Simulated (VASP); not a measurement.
Wanted: the native input for a VASP 6.6.1 run.

```
Task                   : single point
Functional             : PBE
Potentials or basis    : VASP PAW PBE potentials, release 64 (As, O)
Cutoff                 : 520 eV
k mesh                 : 12 × 12 × 8
Occupations            : gaussian, width 0.1 eV
Spin                   : no spin polarisation
Dipole correction      : no
Further INCAR settings : ALGO = Normal; EDIFF = 1e-06; NBANDS = 31
```

The structure of As3O lies in POSCAR:

```
As3O
1.0
    5.2812126016      0.0000000000      0.0000000000
   -2.6406063008      4.5736642758      0.0000000000
    0.0000000000      0.0000000000      5.2319755886
As O
6 2
Direct
    0.3727996825      0.0000000000      0.2500000000
    0.3727996825      0.3727996825      0.7500000000
    0.0000000000      0.3727996825      0.2500000000
    0.6272003175      0.0000000000      0.7500000000
    0.6272003175      0.6272003175      0.2500000000
    0.0000000000      0.6272003175      0.7500000000
    0.0000000000      0.0000000000      0.0000000000
    0.0000000000      0.0000000000      0.5000000000
```

The cell was generated, and may not be a known phase.

The input as run:

INCAR

```
SYSTEM = As3O
ALGO = Normal
EDIFF = 1E-6
ENCUT = 520
GGA = PE
ISIF = 2
ISMEAR = 0
LASPH = .True.
LCHARG = .True.
LELF = .True.
LREAL = .False.
LVHAR = .True.
LWAVE = .False.
NBANDS = 31
NELM = 100
PREC = Accurate
SIGMA = 0.1
```

KPOINTS

```
k-points
0
Gamma
  12 12 8
  0 0 0
```

Potentials or basis: VASP PAW PBE potentials, release 64 (As, O).

Launch:

```console
$ cat potpaw_PBE.64/As/POTCAR potpaw_PBE.64/O/POTCAR > POTCAR
$ mpirun -np 1 vasp_std > vasp.out
```

It gave:

- Pressure: 0.0 GPa
- Largest force: 0.008 eV/Å
- Band gap on the k mesh: zero (bands 21 and 22 overlap by 1.92 eV)

Run time: 10 min on 1 thread of Intel Xeon 8259CL (shared host), peak memory 0.4 GiB.
